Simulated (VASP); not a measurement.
Wanted: the native input for a VASP 6.6.1 run.

```yaml
Task: single point
Functional: PBE
Potentials_or_basis: VASP PAW PBE potentials, release 64 (Nb_sv, Ga_d, Se)
Cutoff: 520 eV
k_mesh: 12 × 12 × 8
Occupations: gaussian, width 0.1 eV
Spin: collinear spin
Starting_moments: "[1.88, 0.0, 0.0, 0.0, 0.0] μB"
Dipole_correction: no
Further_INCAR_settings: ALGO = Normal; EDIFF = 1e-06; NBANDS = 34
```

The structure of NbGaSe3 lies in POSCAR:

```
NbGaSe3
1.0
    5.6942363364      0.0000000000      0.0000000000
   -2.8471181682      4.9313533225      0.0000000000
    0.0000000000      0.0000000000      5.0852056895
Nb Ga Se
1 1 3
Direct
    0.0000000000      0.0000000000      0.5000000000
    0.0000000000      0.0000000000      0.0000000000
    0.5000000000      0.0000000000      0.0000000000
    0.0000000000      0.5000000000      0.0000000000
    0.5000000000      0.5000000000      0.0000000000
```

The cell was generated, and may not be a known phase.

One way to write it, as run:

INCAR

```
SYSTEM = NbGaSe3
ALGO = Normal
EDIFF = 1E-6
ENCUT = 520
GGA = PE
ISIF = 2
ISMEAR = 0
ISPIN = 2
KPAR = 4
LASPH = .True.
LCHARG = .False.
LMAXMIX = 4
LORBIT = 11
LREAL = .False.
LWAVE = .False.
MAGMOM = 1.88 0 0 0 0
NBANDS = 34
NELM = 150
PREC = Accurate
SIGMA = 0.1
```

KPOINTS

```
k-points
0
Gamma
  12 12 8
  0 0 0
```

Potentials or basis: VASP PAW PBE potentials, release 64 (Nb_sv, Ga_d, Se).

Run with:

```sh
$ cat potpaw_PBE.64/Nb_sv/POTCAR potpaw_PBE.64/Ga_d/POTCAR potpaw_PBE.64/Se/POTCAR > POTCAR
$ mpirun -np 4 vasp_std > vasp.out
```

Results of the run:

```json
{
 "Pressure": "0.1 GPa",
 "Net moment": "2.52 μB per cell",
 "Site moments": "Nb +1.99; Ga +0.01; Se -0.09 μB",
 "Valence electrons inside the program's atomic spheres": "Nb 10.65; Ga 11.69; Se 3.67"
}
```

It took 7.4 min on 4 MPI ranks on Oxide Virtual Turin-like Processor, with other jobs on the host, peak memory 0.79 GiB a rank.
